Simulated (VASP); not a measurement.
# WC: single point with PBE

WC:

```
CELL_PARAMETERS angstrom
2.92201 0.00000 0.00000
-1.46101 2.53054 0.00000
0.00000 0.00000 2.84719
ATOMIC_POSITIONS crystal
W 0.00000 0.00000 0.00000
C 0.66667 0.33333 0.50000
```

```json
{"Program": "VASP 6.6.1", "Task": "single point", "Functional": "PBE", "Potentials or basis": "VASP PAW PBE potentials, release 64 (W_sv, C)", "Cutoff": "600 eV", "k mesh": "11 × 11 × 10", "Occupations": "methfessel-paxton, width 0.05 eV", "Spin": "no spin polarisation", "Dipole correction": "no", "Further INCAR settings": "ALGO = Normal; EDIFF = 1e-06; NBANDS = 16"}
```

| Quantity | Value |
| --- | --- |
| Pressure | 1.0 GPa |
| Band gap on the k mesh | zero (bands 9 and 10 overlap by 1.20 eV) |

Stress tensor (GPa, compression positive):
```
0.93 0.00 0.00
0.00 0.93 0.00
0.00 0.00 1.12
```

Levels at points of the mesh, in eV from the Fermi level:
```
           k point  band 7  band 8  band 9  band 10  band 11  band 12
(0.00, 0.00, 0.00)   -3.33   -3.33    0.05     3.12     3.12     5.50
(0.00, 0.00, 0.50)   -2.04   -2.04   -0.62    -0.62     3.58     4.43
```

It took 20 s on 1 thread of Intel Xeon 8481C, on a shared host, peak memory 0.17 GiB.

Caveat: spin-orbit coupling is left out, which moves the levels of the heavy elements.
